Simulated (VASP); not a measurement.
# PtS2 in VASP: further runs

PtS2 is run at these levels: PBE+D3(BJ); tasks: single point.

Everything below comes from runs of VASP 6.6.1. Logs are shortened: lines on timing, memory, paths and dates and some standing lists are left out, and cuts for length are marked.

### Step 1. The cell of the first run

The cell holds a slab with vacuum, 6 atoms: a = 3.541 Å, b = 3.541 Å, c = 22.468 Å, α = 90.00°, β = 90.00°, γ = 120.00°.

### Step 2. Single point, PBE+D3(BJ)

The input, INCAR:

```
SYSTEM = PtS2
ALGO     = Normal         ! electronic algorithm
DIPOL    = 0.5 0.5 0.382
EDIFF    = 1E-6           ! SCF threshold, eV
ENCUT    = 400            ! plane-wave cutoff, eV
GGA      = PE             ! functional
GGA_COMPAT= .FALSE.      
IDIPOL   = 3            
ISIF     = 2              ! what is computed and relaxed
ISMEAR   = 0              ! smearing method
IVDW     = 12             ! dispersion correction
LASPH    = .TRUE.         ! aspherical terms in the spheres
LCHARG   = .FALSE.        ! write CHGCAR
LDIPOL   = .TRUE.       
LREAL    = .FALSE.        ! projectors in reciprocal space
LWAVE    = .FALSE.        ! write WAVECAR
NBANDS   = 31             ! bands
NELM     = 120            ! most SCF steps
NELMDL   = -8           
PREC     = Accurate       ! precision mode
SIGMA    = 0.05           ! smearing width, eV
```

The input, KPOINTS:

```
k-points
0
G
  9 9 1
  0 0 0
```

The input, POSCAR:

```
PtS2
1.0
    3.5412334610      0.0000000000      0.0000000000
   -1.7706167305      3.0667981380      0.0000000000
    0.0000000000      0.0000000000     22.4677893888
Pt S
2 4
Direct
    0.0000000000      0.0000000000      0.2555635202
    1.0000000000      1.0000000000      0.5089883052
    0.3333333333      0.6666666667      0.3108403134
    0.6666666667      0.3333333333      0.2002867270
    0.6666666667      0.3333333333      0.5642650983
    0.3333333333      0.6666666667      0.4537115120
```

Potentials or basis: VASP PAW PBE potentials, release 64 (Pt, S).

On the command line:

```console
$ cat potpaw_PBE.64/Pt/POTCAR potpaw_PBE.64/S/POTCAR > POTCAR
$ mpirun -np 1 vasp_std > vasp.out
```

OUTCAR:

```text
SYSTEM = PtS2
   EDIFF = 1E-6
   ENCUT = 400
   GGA = PE
   ISIF = 2
   ISMEAR = 0
   IVDW = 12
   LASPH = .TRUE.
   LREAL = .FALSE.
   NELM = 120
   NELMDL = -8
   PREC = Accurate
 IVDW          = 12

 ion  position               nearest neighbor table
   1  0.000  0.000  0.256-   3 2.39   4 2.39   4 2.39   3 2.39   4 2.39   3 2.39
   2  0.000  0.000  0.509-   5 2.39   5 2.39   5 2.39   6 2.39   6 2.39   6 2.39
   3  0.333  0.667  0.311-   1 2.39   1 2.39   1 2.39
   4  0.667  0.333  0.200-   1 2.39   1 2.39   1 2.39
   5  0.667  0.333  0.564-   2 2.39   2 2.39   2 2.39
   6  0.333  0.667  0.454-   2 2.39   2 2.39   2 2.39

  LATTYP: Found a hexagonal cell.
 ALAT       =     3.5412334610
 C/A-ratio  =     6.3446224702

  Lattice vectors:

 A1 = (   3.5412334610,   0.0000000000,   0.0000000000)
 A2 = (  -1.7706167305,   3.0667981380,   0.0000000000)
 A3 = (   0.0000000000,   0.0000000000,  22.4677893888)

Analysis of symmetry for initial positions (statically):
=====================================================================
 Subroutine PRICEL returns:
 Original cell was already a primitive cell.

 Routine SETGRP: Setting up the symmetry group for a
 hexagonal supercell.

 Subroutine GETGRP returns: Found 12 space group operations
 (whereof  6 operations were pure point group operations)
 out of a pool of 24 trial point group operations.

The static configuration has the point symmetry C_3v.
 The point group associated with its full space group is D_3h.

Analysis of symmetry for dynamics (positions and initial velocities):
=====================================================================
 Subroutine PRICEL returns:
 Original cell was already a primitive cell.

 Routine SETGRP: Setting up the symmetry group for a
 hexagonal supercell.

 Subroutine GETGRP returns: Found 12 space group operations
 (whereof  6 operations were pure point group operations)
 out of a pool of 24 trial point group operations.

The dynamic configuration has the point symmetry C_3v.
 The point group associated with its full space group is D_3h.

 Subroutine INISYM returns: Found 12 space group operations
 (whereof  6 operations are pure point group operations),
 and found     1 'primitive' translations

----------------------------------------------------------------------------------------

                                     Primitive cell

  volume of cell :     244.0058

  direct lattice vectors                    reciprocal lattice vectors
     3.541233461  0.000000000  0.000000000     0.282387482  0.163036489  0.000000000
    -1.770616731  3.066798138  0.000000000     0.000000000  0.326072977  0.000000000
     0.000000000  0.000000000 22.467789389     0.000000000  0.000000000  0.044508162

  length of vectors
     3.541233461  3.541233461 22.467789389     0.326072977  0.326072977  0.044508162

  position of ions in fractional coordinates (direct lattice)
     0.000000000  0.000000000  0.255563520
     0.000000000  0.000000000  0.508988305
     0.333333333  0.666666667  0.310840313
     0.666666667  0.333333333  0.200286727
     0.666666667  0.333333333  0.564265098
     0.333333333  0.666666667  0.453711512

  ion indices of the primitive-cell ions
   primitive index   ion index
                 1           1
                 2           2
                 3           3
                 4           4
                 5           5
                 6           6

----------------------------------------------------------------------------------------

 KPOINTS: k-points

Automatic generation of k-mesh.
 Grid dimensions read from file:
 generate k-points for:    9    9    1

 Generating k-lattice:

  Cartesian coordinates                     Fractional coordinates (reciprocal lattice)
     0.031376387  0.018115165  0.000000000     0.111111111  0.000000000  0.000000000
     0.000000000  0.036230331  0.000000000     0.000000000  0.111111111  0.000000000
     0.000000000  0.000000000  0.044508162     0.000000000  0.000000000  1.000000000

  Length of vectors
     0.036230331  0.036230331  0.044508162

  Shift w.r.t. Gamma in fractional coordinates (k-lattice)
     0.000000000  0.000000000  0.000000000

 Subroutine IBZKPT returns following result:
 ===========================================

 Found     12 irreducible k-points:

 Following reciprocal coordinates:
            Coordinates               Weight
  0.000000  0.000000  0.000000      1.000000
  0.111111 -0.000000  0.000000      6.000000
  0.222222  0.000000  0.000000      6.000000
  0.333333 -0.000000  0.000000      6.000000
  0.444444  0.000000  0.000000      6.000000
  0.111111  0.111111  0.000000      6.000000
  0.222222  0.111111  0.000000     12.000000
  0.333333  0.111111  0.000000     12.000000
  0.444444  0.111111  0.000000      6.000000
  0.222222  0.222222  0.000000      6.000000
  0.333333  0.222222  0.000000     12.000000
  0.333333  0.333333  0.000000      2.000000
   k-points           NKPTS =     12   k-points in BZ     NKDIM =     12   number of bands    NBANDS=     31
   number of dos      NEDOS =    301   number of ions     NIONS =      6
   total plane-waves  NPLWV =  86400
   dimension x,y,z NGX =    24 NGY =   24 NGZ =  150
   dimension x,y,z NGXF=    48 NGYF=   48 NGZF=  300
   ions per type =               2   4
   NGX,Y,Z   is equivalent  to a cutoff of  11.27, 11.27, 11.10 a.u.
   NGXF,Y,Z  is equivalent  to a cutoff of  22.53, 22.53, 22.20 a.u.
 SYSTEM =  PtS2
   PREC   = accura    normal or accurate (medium, high low for compatibility)
   ISTART =      0    job   : 0-new  1-cont  2-samecut
   ICHARG =      2    charge: 1-file 2-atom 10-const
   ISPIN  =      1    spin polarized calculation?
   LNONCOLLINEAR =      F non collinear calculations
   LSORBIT =      F    spin-orbit coupling
   LASPH  =      T    aspherical Exc in radial PAW
   ENCUT  =  400.0 eV  29.40 Ry    5.42 a.u.   5.77  5.77 36.64*2*pi/ulx,y,z
   NELM   =    120;   NELMIN=  2; NELMDL= -8     # of ELM steps
   EDIFF  = 0.1E-05   stopping-criterion for ELM
   LREAL  =      F    real-space projection
   EDIFFG = 0.1E-04   stopping-criterion for IOM
   NSW    =      0    number of steps for IOM
   IBRION =     -1    ionic relax: 0-MD 1-quasi-New 2-CG
   NFREE  =      0    steps in history (QN), initial steepest desc. (CG)
   ISIF   =      2    stress and relaxation
   ISYM   =      2    0-nonsym 1-usesym 2-fastsym
   POTIM  = 0.5000    time-step for ionic-motion
   TEBEG  =    0.0;   TEEND  =   0.0 temperature during run
   PSTRESS=    0.0 pullay stress
   NELECT =      44.0000    total number of electrons
   NUPDOWN=      -1.0000    fix difference up-down
   EMIN   =  10.00;   EMAX   =-10.00  energy-range for DOS
   EFERMI =   0.00;   METHOD = LEGACY
   ISMEAR =     0;   SIGMA  =   0.05  broadening in eV -4-tet -1-fermi 0-gaus
   EFERMI_NEDOS =   21; number of points for ismear=-14 and -15
   IALGO  =     38    algorithm
   IMIX   =      4    mixing-type and parameters
     AMIX     =   0.40;   BMIX     =  1.00
     AMIX_MAG =   1.60;   BMIX_MAG =  1.00
  volume/ion in A,a.u.               =      40.67       274.44
  Fermi-wavevector in a.u.,A,eV,Ry     =   0.924895  1.747798 11.638838  0.855430
  Thomas-Fermi vector in A             =   2.050690
   LORBIT       =      0    0 simple, 1 ext, 2 COOP (PROOUT), +10 PAW based schemes
   GGA     = PE    functional components
   LHFCALC =     F    Hartree Fock is set to
   AEXX    =    0.0000 exact exchange contribution
   IVDW    =    12    specifies the selected vdW correction
   LEPSILON=     F    determine dielectric tensor
   LRPA    =     F    only Hartree local field effects (RPA)
 non-spin polarized calculation
 Gauss-broadening in eV      SIGMA  =   0.05
  energy-cutoff  :      400.00
  volume of cell :      244.01
 maximum number of plane-waves:      4458
 NGX is ok and might be reduce to    24
   NGX = 11   NGY = 11   NGZ = 73

 number of electron      43.9999985 magnetization

 dipolmoment           0.000000      0.000000     -0.000031 electrons x Angstroem

 Free energy of the ion-electron system (eV)
  ---------------------------------------------------
  ext. energy  EPLUGINS =         0.00000000
  ---------------------------------------------------
  free energy    TOTEN  =       -30.78140686 eV

  energy without entropy =      -30.78140686  energy(sigma->0) =      -30.78140686

 E-fermi :  -0.0816     XC(G=0):  -5.4367

 val. band max:       -0.3271465296   @ k =   0.1111   0.1111   0.0000
 cond. band min:       0.8126161721   @ k =   0.2222   0.0000   0.0000
 fundamental gap:      1.1397627017
 Fermi energy:        -0.0816278065

 k-point     1 :       0.0000    0.0000    0.0000
  band No.  band energies     occupation
      1     -14.9319      2.00000
      2     -14.8474      2.00000
      3     -12.7896      2.00000
      4     -12.5993      2.00000
      5      -6.3817      2.00000
      6      -6.3817      2.00000
[... 23 lines left out ...]
     30       5.5132      0.00000
     31       5.5374      0.00000

 k-point     2 :       0.1111   -0.0000    0.0000
  band No.  band energies     occupation
      1     -14.7787      2.00000
      2     -14.6925      2.00000
      3     -12.8147      2.00000
      4     -12.6360      2.00000
      5      -6.4261      2.00000
      6      -6.3484      2.00000
[... 23 lines left out ...]
     30       5.8756      0.00000
     31       6.1642      0.00000

 k-point     3 :       0.2222    0.0000    0.0000
  band No.  band energies     occupation
      1     -14.3546      2.00000
      2     -14.2632      2.00000
      3     -12.8799      2.00000
      4     -12.7287      2.00000
      5      -6.4009      2.00000
      6      -6.2436      2.00000
[... 295 lines left out ...]
     30       7.6538      0.00000
     31       7.7809      0.00000

 k-point    12 :       0.3333    0.3333    0.0000
  band No.  band energies     occupation
      1     -13.0907      2.00000
      2     -12.9425      2.00000
      3     -12.9423      2.00000
      4     -12.8815      2.00000
      5      -6.2515      2.00000
      6      -6.1750      2.00000
[... 23 lines left out ...]
     30       8.0030      0.00000
     31       8.1551      0.00000

------------------------ aborting loop because EDIFF is reached ----------------------------------------

 vacuum level on the upper side and lower side of the slab       (xc-potential included)        -0.318        -0.319

 Edisp (eV)   -1.92972

 E8    (eV) :    -0.7988

  FORCE on cell =-STRESS in cart. coord.  units (eV):
  Direction    XX          YY          ZZ          XY          YZ          ZX
  --------------------------------------------------------------------------------------
  -------------------------------------------------------------------------------------
  Total      -0.34036    -0.34036     0.44726     0.00000     0.00000     0.00000
  in kB      -2.23486    -2.23486     2.93679     0.00000     0.00000     0.00000
  external pressure =       -0.51 kB  Pullay stress =        0.00 kB

 VOLUME and BASIS-vectors are now :
 -----------------------------------------------------------------------------
  energy-cutoff  :      400.00
  volume of cell :      244.01
      direct lattice vectors                 reciprocal lattice vectors
     3.541233461  0.000000000  0.000000000     0.282387482  0.163036489  0.000000000
    -1.770616731  3.066798138  0.000000000     0.000000000  0.326072977  0.000000000
     0.000000000  0.000000000 22.467789389     0.000000000  0.000000000  0.044508162

 POSITION                                       TOTAL-FORCE (eV/Angst)
 -----------------------------------------------------------------------------------
      0.00000      0.00000      5.74195        -0.000000     -0.000000      0.013727
      0.00000      0.00000     11.43584        -0.000000     -0.000000     -0.013727
     -0.00000      2.04453      6.98389         0.000000     -0.000000     -0.263254
      1.77062      1.02227      4.50000         0.000000      0.000000      0.030512
      1.77062      1.02227     12.67779         0.000000      0.000000     -0.030512
     -0.00000      2.04453     10.19389         0.000000     -0.000000      0.263254
 -----------------------------------------------------------------------------------
    total drift:                                0.000000      0.000000     -0.001149

  FREE ENERGIE OF THE ION-ELECTRON SYSTEM (eV)
  ---------------------------------------------------
  free  energy   TOTEN  =       -32.7111254953 eV

  energy  without entropy=      -32.7111254953  energy(sigma->0) =      -32.71112550

 vacuum level on the upper side and lower side of the slab         5.196         5.196
```

Wall time 84 s (1 thread of Intel Xeon (Emerald Rapids), shared host); peak memory 0.29 GiB.

What came out:

| Quantity | Value |
| --- | --- |
| Free energy | -32.7111 eV |
| Largest force | 0.263 eV/Å |
| Band gap on the k mesh | 1.14 eV (least direct gap 1.28 eV) |
| Dispersion energy per atom | -0.322 eV |

Forces on the atoms (eV/Å):
```
Pt   0.000  0.000  0.014
Pt   0.000  0.000 -0.014
S    0.000  0.000 -0.263
S    0.000  0.000  0.031
S    0.000  0.000 -0.031
S    0.000  0.000  0.263
```

Levels at points of the mesh, in eV from the valence-band top:
```
           k point  band 18  band 19  band 20  band 21  band 22  band 23  band 24  band 25  band 26  band 27
(0.00, 0.00, 0.00)    -0.81    -0.81    -0.72    -0.72    -0.47     2.64     2.64     2.79     2.79     4.96
```

Caveat: spin-orbit coupling is left out, which moves the levels of the heavy elements.

### Step 3. Single point, PBE+D3(BJ)

The input, INCAR:

```
ALGO = Normal ; DIPOL = 0.5 0.5 0.376
EDIFF = 1E-6 ; ENCUT = 400
GGA = PE ; GGA_COMPAT = False
IDIPOL = 3 ; ISIF = 2
ISMEAR = 0 ; IVDW = 12
LASPH = True ; LCHARG = False
LDIPOL = True ; LREAL = False
LWAVE = False ; NBANDS = 31
NELM = 120 ; NELMDL = -8
PREC = Accurate ; SIGMA = 0.05
```

The input, KPOINTS:

```
k-points
0
Gamma
  9 9 1
```

The input, POSCAR:

```
PtS2
1.0
    3.5412334610      0.0000000000      0.0000000000
   -1.7706167305      3.0667981380      0.0000000000
    0.0000000000      0.0000000000     22.4677893888
Pt S
2 4
Direct
    0.0000000000      0.0000000000      0.2555635202
    1.0000000000      1.0000000000      0.4969711015
    0.3333333333      0.6666666667      0.3108403134
    0.6666666667      0.3333333333      0.2002867270
    0.6666666667      0.3333333333      0.5522478947
    0.3333333333      0.6666666667      0.4416943084
```

Potentials or basis: VASP PAW PBE potentials, release 64 (Pt, S).

On the command line:

```console
$ cat potpaw_PBE.64/Pt/POTCAR potpaw_PBE.64/S/POTCAR > POTCAR
$ mpirun -np 1 vasp_std > vasp.out
```

OUTCAR:

```text
EDIFF = 1E-6
   ENCUT = 400
   GGA = PE
   ISIF = 2
   ISMEAR = 0
   IVDW = 12
   LASPH = True
   LREAL = False
   NELM = 120
   NELMDL = -8
   PREC = Accurate
 IVDW          = 12

 ion  position               nearest neighbor table
   1  0.000  0.000  0.256-   3 2.39   4 2.39   4 2.39   3 2.39   4 2.39   3 2.39
   2  0.000  0.000  0.497-   6 2.39   6 2.39   6 2.39   5 2.39   5 2.39   5 2.39
   3  0.333  0.667  0.311-   1 2.39   1 2.39   1 2.39
   4  0.667  0.333  0.200-   1 2.39   1 2.39   1 2.39
   5  0.667  0.333  0.552-   2 2.39   2 2.39   2 2.39
   6  0.333  0.667  0.442-   2 2.39   2 2.39   2 2.39

[... 611 lines left out ...]
  Total      -0.10142    -0.10142     1.86227     0.00000     0.00000     0.00000
  in kB      -0.66592    -0.66592    12.22794     0.00000     0.00000     0.00000
  external pressure =        3.63 kB  Pullay stress =        0.00 kB

 VOLUME and BASIS-vectors are now :
 -----------------------------------------------------------------------------
  energy-cutoff  :      400.00
  volume of cell :      244.01
      direct lattice vectors                 reciprocal lattice vectors
     3.541233461  0.000000000  0.000000000     0.282387482  0.163036489  0.000000000
    -1.770616731  3.066798138  0.000000000     0.000000000  0.326072977  0.000000000
     0.000000000  0.000000000 22.467789389     0.000000000  0.000000000  0.044508162

 POSITION                                       TOTAL-FORCE (eV/Angst)
 -----------------------------------------------------------------------------------
      0.00000      0.00000      5.74195         0.000000     -0.000000     -0.042835
      0.00000      0.00000     11.16584         0.000000     -0.000000      0.042835
     -0.00000      2.04453      6.98389         0.000000      0.000000     -0.614923
      1.77062      1.02227      4.50000        -0.000000     -0.000000      0.013915
      1.77062      1.02227     12.40779        -0.000000     -0.000000     -0.013915
     -0.00000      2.04453      9.92389        -0.000000      0.000000      0.614923
 -----------------------------------------------------------------------------------
    total drift:                                0.000000      0.000000     -0.000109

  FREE ENERGIE OF THE ION-ELECTRON SYSTEM (eV)
  ---------------------------------------------------
  free  energy   TOTEN  =       -32.6014330026 eV

  energy  without entropy=      -32.6014330026  energy(sigma->0) =      -32.60143300

 vacuum level on the upper side and lower side of the slab         5.462         5.463
```

OSZICAR:

```text
N       E                     dE             d eps       ncg     rms          rms(c)
DAV:   1     0.274998061290E+03    0.27500E+03   -0.15701E+04   744   0.946E+02
DAV:   2    -0.780650121571E+01   -0.28280E+03   -0.26898E+03  1003   0.211E+02
DAV:   3    -0.326173751584E+02   -0.24811E+02   -0.24241E+02   885   0.676E+01
DAV:   4    -0.332891277984E+02   -0.67175E+00   -0.67036E+00  1019   0.123E+01
[... 20 lines left out ...]
DAV:  25    -0.306171084782E+02   -0.19687E-05   -0.62653E-07   554   0.383E-03    0.107E-03
DAV:  26    -0.306171118062E+02   -0.33279E-05   -0.37120E-07   547   0.290E-03    0.541E-03
DAV:  27    -0.306171135643E+02   -0.17582E-05   -0.53469E-08   575   0.120E-03    0.433E-03
DAV:  28    -0.306171152745E+02   -0.17102E-05   -0.80997E-08   540   0.143E-03    0.982E-04
DAV:  29    -0.306171155665E+02   -0.29195E-06   -0.24755E-08   589   0.731E-04
   1 F= -.32601433E+02 E0= -.32601433E+02  d E =-.419595E-15
```

Wall time 100 s (1 thread of Intel Xeon (Emerald Rapids), shared host); peak memory 0.3 GiB.

Results:

* Free energy: -32.6014 eV
* Largest force: 0.615 eV/Å
* Band gap on the k mesh: 0.81 eV (least direct gap 0.99 eV)
* Dispersion energy per atom: -0.331 eV

Forces on the atoms (eV/Å):
```
Pt   0.000  0.000 -0.043
Pt   0.000  0.000  0.043
S    0.000  0.000 -0.615
S    0.000  0.000  0.014
S    0.000  0.000 -0.014
S    0.000  0.000  0.615
```

Levels at points of the mesh, in eV from the valence-band top:
```
           k point  band 20  band 21  band 22  band 23  band 24  band 25
(0.00, 0.00, 0.00)    -0.98    -0.98    -0.43     2.29     2.29     2.55
```

Caveat: spin-orbit coupling is left out, which moves the levels of the heavy elements.
